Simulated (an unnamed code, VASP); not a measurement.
One calculation of SiC2, two programs

```
Si C
1.0
     2.54552    0.00000    0.00000
     0.00000    4.40898    0.00000
     0.00000    0.00000    8.99973
Si C
4 8
Cartesian
  2.5455 1.4697 6.7498
  1.2728 3.6741 6.7498
  1.2728 0.7348 2.2499
  0.0000 2.9393 2.2499
  2.5455 1.4697 8.7882
  1.2728 3.6741 8.7882
  2.5455 1.4697 4.7114
  1.2728 3.6741 4.7114
  1.2728 0.7348 4.2884
  0.0000 2.9393 4.2884
  1.2728 0.7348 0.2115
  0.0000 2.9393 0.2115
```

Alike in both runs: task single point; functional PBE; k mesh 8 × 6 × 4; occupations gaussian, width 0.2 eV; no spin polarisation.

```csv
,VASP,unnamed code
version,VASP 6.6.1,unnamed code
potentials or method,"VASP PAW PBE potentials, release 64 (Si, C)","scalar-relativistic, plane waves, PAW"
plane-wave cutoff (eV),520,420
valence electrons in the cell,48,48
```

```tsv
	VASP	unnamed code	unnamed code less VASP
gap on the k mesh at the Fermi level (eV)	none	none	-
pressure (GPa)	0.3	0.1	-0.21
traceless stress, the component that is largest in VASP (GPa)	-1.45	-1.51	-0.056
rms of the force components (eV/Å)	0.031	0.029	-0.0016
```

Atom by atom the forces differ by 0.006 eV/Å (rms over components). A gap of «none» marks a metal or a gap that the smearing closes.

Run times:

- unnamed code: 5.7 s of wall time on 1 thread of an Intel Xeon 6975P-C (Granite Rapids), started by `dft run input.yaml --threads 1 --pin off --max-ram 2560MiB --backend cpu --events-out ev --progress --plain --runs-dir out`.

Each run was timed once on a host shared with other jobs, which can slow it. A run may also have computed things that aren't shown. The unnamed code was a development build.
